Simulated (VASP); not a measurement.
# LiNbO3 (P-1) in VASP: single point with LDA

Aim: the single point of LiNbO3 with LDA.

Everything below comes from runs of VASP 6.6.1. Logs are shortened: lines on timing, memory, paths and dates and some standing lists are left out, and cuts for length are marked.

## (1) The cell of the first run

The typed cell holds 10 atoms: a = 5.406 Å, b = 5.579 Å, c = 5.493 Å, α = 55.38°, β = 56.34°, γ = 55.85°.

## (2) Single point, LDA (strain -0.0400 x Voigt [0, 0, 0, 0, 1, 0])

Contents of INCAR:

```
SYSTEM = LiNbO3
PREC = Accurate
ENCUT = 520
EDIFF = 1E-6
ISMEAR = 0
SIGMA = 0.05
LREAL = .FALSE.
LASPH = .TRUE.
NELM = 80
ALGO = Normal
ISIF = 2
LWAVE = .FALSE.
LCHARG = .FALSE.
NBANDS = 45
```

Contents of KPOINTS:

```
Automatic mesh
0
G
  6 6 6
  0 0 0
```

Contents of POSCAR:

```
LiNbO3
1.0
    2.4804452984      1.4854305313      4.5683358270
   -2.6652370044      1.4854305313      4.6712494730
   -0.0923958530     -2.9708610626      4.6197926500
Li Nb O
2 2 6
Direct
    0.3567148649      0.3567148649      0.3567148649
    0.6432851351      0.6432851351      0.6432851351
    0.1441165908      0.1441165908      0.1441165908
    0.8558834092      0.8558834092      0.8558834092
    0.5602157378      0.9564037177      0.2200141155
    0.2200141155      0.5602157378      0.9564037177
    0.9564037177      0.2200141155      0.5602157378
    0.4397842622      0.0435962823      0.7799858845
    0.7799858845      0.4397842622      0.0435962823
    0.0435962823      0.7799858845      0.4397842622
```

Potentials or basis: VASP PAW LDA potentials, release 64 (Li_sv, Nb_sv, O).

Run with:

```bash
$ cat potpaw_LDA.64/Li_sv/POTCAR potpaw_LDA.64/Nb_sv/POTCAR potpaw_LDA.64/O/POTCAR > POTCAR
$ mpirun -np 1 vasp_std > vasp.out
```

OUTCAR:

```text
SYSTEM = LiNbO3
   PREC = Accurate
   ENCUT = 520
   EDIFF = 1E-6
   ISMEAR = 0
   LREAL = .FALSE.
   LASPH = .TRUE.
   NELM = 80
   ISIF = 2

 ion  position               nearest neighbor table
   1  0.357  0.357  0.357-   8 2.08   9 2.08  10 2.13   6 2.17   7 2.17   5 2.23
   2  0.643  0.643  0.643-   5 2.08   6 2.08   7 2.13   9 2.17  10 2.17   8 2.23
   3  0.144  0.144  0.144-   9 1.85  10 1.89   8 1.90   5 2.06   7 2.12   6 2.12   4 3.02   4 3.04

   4  0.856  0.856  0.856-   6 1.85   7 1.89   5 1.90   8 2.06  10 2.12   9 2.12   3 3.02   3 3.04

   5  0.560  0.956  0.220-   4 1.90   3 2.06   2 2.08   1 2.23
   6  0.220  0.560  0.956-   4 1.85   2 2.08   3 2.12   1 2.17
   7  0.956  0.220  0.560-   4 1.89   3 2.12   2 2.13   1 2.17
   8  0.440  0.044  0.780-   3 1.90   4 2.06   1 2.08   2 2.23
   9  0.780  0.440  0.044-   3 1.85   1 2.08   4 2.12   2 2.17
  10  0.044  0.780  0.440-   3 1.89   4 2.12   1 2.13   2 2.17

  LATTYP: Found a triclinic cell.
 ALAT       =     5.4933629569
 B/A-ratio  =     1.0156760188
 C/A-ratio  =     0.9367557944
 COS(alpha) =     0.0166513413
 COS(beta)  =     0.4851497659
 COS(gamma) =     0.5681370513

  Lattice vectors:

 A1 = (  -0.0923958530,  -2.9708610626,   4.6197926500)
 A2 = (  -2.6652370044,   1.4854305313,   4.6712494730)
 A3 = (  -2.5728411514,  -4.4562915939,   0.0514568230)

Analysis of symmetry for initial positions (statically):
=====================================================================
 Subroutine PRICEL returns:
 Original cell was already a primitive cell.

 Routine SETGRP: Setting up the symmetry group for a
 triclinic supercell.

 Subroutine GETGRP returns: Found  2 space group operations
 (whereof  2 operations were pure point group operations)
 out of a pool of  2 trial point group operations.

The static configuration has the point symmetry S_2 .

Analysis of symmetry for dynamics (positions and initial velocities):
=====================================================================
 Subroutine PRICEL returns:
 Original cell was already a primitive cell.

 Routine SETGRP: Setting up the symmetry group for a
 triclinic supercell.

 Subroutine GETGRP returns: Found  2 space group operations
 (whereof  2 operations were pure point group operations)
 out of a pool of  2 trial point group operations.

The dynamic configuration has the point symmetry S_2 .

 Subroutine INISYM returns: Found  2 space group operations
 (whereof  2 operations are pure point group operations),
 and found     1 'primitive' translations

----------------------------------------------------------------------------------------

                                     Primitive cell

  volume of cell :     105.8925

  direct lattice vectors                    reciprocal lattice vectors
     2.480445298  1.485430531  4.568335827     0.195859097  0.112200916  0.076070492
    -2.665237004  1.485430531  4.671249473    -0.192971810  0.112200916  0.068293874
    -0.092395853 -2.970861063  4.619792650     0.001443644 -0.224401833  0.072182183

  length of vectors
     5.406367077  5.579477018  5.493362957     0.238194357  0.233433542  0.235729791

  position of ions in fractional coordinates (direct lattice)
     0.356714865  0.356714865  0.356714865
     0.643285135  0.643285135  0.643285135
     0.144116591  0.144116591  0.144116591
     0.855883409  0.855883409  0.855883409
     0.560215738  0.956403718  0.220014115
     0.220014115  0.560215738  0.956403718
     0.956403718  0.220014115  0.560215738
     0.439784262  0.043596282  0.779985885
     0.779985885  0.439784262  0.043596282
     0.043596282  0.779985885  0.439784262

  ion indices of the primitive-cell ions
   primitive index   ion index
                 1           1
                 2           2
                 3           3
                 4           4
                 5           5
                 6           6
                 7           7
                 8           8
                 9           9
                10          10

----------------------------------------------------------------------------------------

 KPOINTS: Automatic mesh

Automatic generation of k-mesh.
 Grid dimensions read from file:
 generate k-points for:    6    6    6

 Generating k-lattice:

  Cartesian coordinates                     Fractional coordinates (reciprocal lattice)
     0.032643183  0.018700153  0.012678415     0.166666667 -0.000000000 -0.000000000
    -0.032161968  0.018700153  0.011382312     0.000000000  0.166666667  0.000000000
     0.000240607 -0.037400305  0.012030364     0.000000000  0.000000000  0.166666667

  Length of vectors
     0.039699059  0.038905590  0.039288298

  Shift w.r.t. Gamma in fractional coordinates (k-lattice)
     0.000000000  0.000000000  0.000000000

 Subroutine IBZKPT returns following result:
 ===========================================

 Found    112 irreducible k-points:

 Following reciprocal coordinates:
            Coordinates               Weight
  0.000000  0.000000  0.000000      1.000000
  0.166667 -0.000000 -0.000000      2.000000
  0.333333  0.000000 -0.000000      2.000000
  0.500000  0.000000 -0.000000      1.000000
  0.000000  0.166667 -0.000000      2.000000
  0.166667  0.166667 -0.000000      2.000000
[... 16 lines left out ...]
  0.333333 -0.000000  0.166667      2.000000
  0.500000 -0.000000  0.166667      2.000000
 [... further k-points ...]
   k-points           NKPTS =    112   k-points in BZ     NKDIM =    112   number of bands    NBANDS=     45
   number of dos      NEDOS =    301   number of ions     NIONS =     10
   total plane-waves  NPLWV =  70560
   dimension x,y,z NGX =    40 NGY =   42 NGZ =   42
   dimension x,y,z NGXF=    80 NGYF=   84 NGZF=   84
   ions per type =               2   2   6
   NGX,Y,Z   is equivalent  to a cutoff of  12.30, 12.51, 12.71 a.u.
   NGXF,Y,Z  is equivalent  to a cutoff of  24.60, 25.03, 25.42 a.u.
 SYSTEM =  LiNbO3
   PREC   = accura    normal or accurate (medium, high low for compatibility)
   ISTART =      0    job   : 0-new  1-cont  2-samecut
   ICHARG =      2    charge: 1-file 2-atom 10-const
   ISPIN  =      1    spin polarized calculation?
   LNONCOLLINEAR =      F non collinear calculations
   LSORBIT =      F    spin-orbit coupling
   LASPH  =      T    aspherical Exc in radial PAW
   ENCUT  =  520.0 eV  38.22 Ry    6.18 a.u.  10.05 10.37 10.21*2*pi/ulx,y,z
   NELM   =     80;   NELMIN=  2; NELMDL= -5     # of ELM steps
   EDIFF  = 0.1E-05   stopping-criterion for ELM
   LREAL  =      F    real-space projection
   EDIFFG = 0.1E-04   stopping-criterion for IOM
   NSW    =      0    number of steps for IOM
   IBRION =     -1    ionic relax: 0-MD 1-quasi-New 2-CG
   NFREE  =      0    steps in history (QN), initial steepest desc. (CG)
   ISIF   =      2    stress and relaxation
   ISYM   =      2    0-nonsym 1-usesym 2-fastsym
   POTIM  = 0.5000    time-step for ionic-motion
   TEBEG  =    0.0;   TEEND  =   0.0 temperature during run
   PSTRESS=    0.0 pullay stress
   NELECT =      68.0000    total number of electrons
   NUPDOWN=      -1.0000    fix difference up-down
   EMIN   =  10.00;   EMAX   =-10.00  energy-range for DOS
   EFERMI =   0.00;   METHOD = LEGACY
   ISMEAR =     0;   SIGMA  =   0.05  broadening in eV -4-tet -1-fermi 0-gaus
   EFERMI_NEDOS =   21; number of points for ismear=-14 and -15
   IALGO  =     38    algorithm
   IMIX   =      4    mixing-type and parameters
     AMIX     =   0.40;   BMIX     =  1.00
     AMIX_MAG =   1.60;   BMIX_MAG =  1.00
  volume/ion in A,a.u.               =      10.59        71.46
  Fermi-wavevector in a.u.,A,eV,Ry     =   1.412395  2.669039 27.141696  1.994858
  Thomas-Fermi vector in A             =   2.534148
   LORBIT       =      0    0 simple, 1 ext, 2 COOP (PROOUT), +10 PAW based schemes
   GGA     = CA    functional components
   LHFCALC =     F    Hartree Fock is set to
   AEXX    =    0.0000 exact exchange contribution
   IVDW    =     0    specifies the selected vdW correction
   LEPSILON=     F    determine dielectric tensor
   LRPA    =     F    only Hartree local field effects (RPA)
 non-spin polarized calculation
 Gauss-broadening in eV      SIGMA  =   0.05
  energy-cutoff  :      520.00
  volume of cell :      105.89
 maximum number of plane-waves:      2878
   NGX = 21   NGY = 21   NGZ = 21

 number of electron      68.0000002 magnetization

 Free energy of the ion-electron system (eV)
  ---------------------------------------------------
  ext. energy  EPLUGINS =         0.00000000
  ---------------------------------------------------
  free energy    TOTEN  =       -87.11953886 eV

  energy without entropy =      -87.11953886  energy(sigma->0) =      -87.11953886

 E-fermi :   3.6059     XC(G=0): -11.3035

 val. band max:        3.2038507341   @ k =   0.3333  -0.1667   0.3333
 cond. band min:       7.0060801684   @ k =  -0.1667  -0.1667   0.3333
 fundamental gap:      3.8022294343
 Fermi energy:         3.6058776012

 k-point     1 :       0.0000    0.0000    0.0000
  band No.  band energies     occupation
      1     -50.4298      2.00000
      2     -50.3265      2.00000
      3     -38.0038      2.00000
      4     -37.9895      2.00000
      5     -27.2250      2.00000
      6     -27.1393      2.00000
[... 37 lines left out ...]
     44      11.8882      0.00000
     45      12.3920      0.00000

 k-point     2 :       0.1667   -0.0000   -0.0000
  band No.  band energies     occupation
      1     -50.4235      2.00000
      2     -50.3329      2.00000
      3     -38.0030      2.00000
      4     -37.9903      2.00000
      5     -27.2112      2.00000
      6     -27.1540      2.00000
[... 37 lines left out ...]
     44      11.9117      0.00000
     45      12.3927      0.00000

 k-point     3 :       0.3333    0.0000   -0.0000
  band No.  band energies     occupation
      1     -50.4069      2.00000
      2     -50.3496      2.00000
      3     -38.0007      2.00000
      4     -37.9926      2.00000
      5     -27.2021      2.00000
      6     -27.1536      2.00000
[... 37 lines left out ...]
     44      12.1801      0.00000
     45      12.6643      0.00000

 k-point     4 :       0.5000    0.0000   -0.0000
  band No.  band energies     occupation
      1     -50.3927      2.00000
      2     -50.3639      2.00000
      3     -37.9989      2.00000
      4     -37.9944      2.00000
      5     -27.2113      2.00000
      6     -27.1324      2.00000
[... 901 lines left out ...]
     44      11.9711      0.00000
     45      12.3823      0.00000

 k-point    23 :       0.3333   -0.0000    0.1667
  band No.  band energies     occupation
      1     -50.4125      2.00000
      2     -50.3440      2.00000
      3     -38.0015      2.00000
      4     -37.9918      2.00000
      5     -27.2001      2.00000
      6     -27.1520      2.00000
[... 37 lines left out ...]
     44      12.0955      0.00000
     45      12.6676      0.00000

 k-point    24 :       0.5000   -0.0000    0.1667
  band No.  band energies     occupation
      1     -50.3940      2.00000
      2     -50.3626      2.00000
      3     -37.9990      2.00000
      4     -37.9943      2.00000
      5     -27.2306      2.00000
      6     -27.0963      2.00000
[... 37 lines left out ...]
     44      12.3678      0.00000
     45      13.3072      0.00000

 [... further k-points ...]

------------------------ aborting loop because EDIFF is reached ----------------------------------------

  FORCE on cell =-STRESS in cart. coord.  units (eV):
  Direction    XX          YY          ZZ          XY          YZ          ZX
  --------------------------------------------------------------------------------------
  -------------------------------------------------------------------------------------
  Total        1.8508142     -1.0248569      0.2175066      0.1145985     -0.0137894      3.0098239
  in kB       28.0032284    -15.5063123      3.2909226      1.7339001     -0.2086361     45.5393017
  external PRESSURE =       5.2626129 kB  Pullay stress =       0.0000000 kB

 VOLUME and BASIS-vectors are now :
 -----------------------------------------------------------------------------
  energy-cutoff  :      520.00
  volume of cell :      105.89
      direct lattice vectors                 reciprocal lattice vectors
     2.480445298  1.485430531  4.568335827     0.195859097  0.112200916  0.076070492
    -2.665237004  1.485430531  4.671249473    -0.192971810  0.112200916  0.068293874
    -0.092395853 -2.970861063  4.619792650     0.001443644 -0.224401833  0.072182183

 POSITION                                       TOTAL-FORCE (eV/Angst)
 -----------------------------------------------------------------------------------
     -0.09888      0.00000      4.94385        -0.050362     -0.010666     -0.002826
     -0.17831      0.00000      8.91553         0.050362      0.010666      0.002826
     -0.03995      0.00000      1.99737         0.518417     -0.316053      0.010298
     -0.23724      0.00000     11.86201        -0.518417      0.316053     -0.010298
     -1.17979      1.59920      8.04327         0.360130      0.142999      0.152040
     -1.03574     -1.68237      8.04039         0.701675     -0.087252      0.272129
      1.73416      0.08316      7.98499         0.220065     -0.128823     -0.268844
      0.90260     -1.59920      5.81610        -0.360130     -0.142999     -0.152040
      0.75855      1.68237      5.81899        -0.701675      0.087252     -0.272129
     -2.01134     -0.08316      5.87438        -0.220065      0.128823      0.268844
 -----------------------------------------------------------------------------------
    total drift:                               -0.000000     -0.000000      0.000000

  FREE ENERGIE OF THE ION-ELECTRON SYSTEM (eV)
  ---------------------------------------------------
  free  energy   TOTEN  =       -87.1195388560 eV

  energy  without entropy=      -87.1195388560  energy(sigma->0) =      -87.11953886
```

Run time: 6.6 min. Hardware: 1 thread of Intel Xeon Platinum 8488C (Sapphire Rapids), shared host; peak memory 0.5 GiB.

Results:

- Free energy: -87.1195 eV
- Largest force: 0.758 eV/Å
- Band gap on the k mesh: 3.80 eV (least direct gap 3.84 eV)

Forces in eV/Å, atoms in the order of the input:
```
Li  -0.050 -0.011 -0.003
Li   0.050  0.011  0.003
Nb   0.518 -0.316  0.010
Nb  -0.518  0.316 -0.010
O    0.360  0.143  0.152
O    0.702 -0.087  0.272
O    0.220 -0.129 -0.269
O   -0.360 -0.143 -0.152
O   -0.702  0.087 -0.272
O   -0.220  0.129  0.269
```

Caveat: the cell differs from its parent crystal (strain -0.0400 x Voigt [0, 0, 0, 0, 1, 0]); the cutoff is under 1.25 times the usual one of these potentials, so pressure, stress and relaxed cells hold a basis-set (Pulay) error.
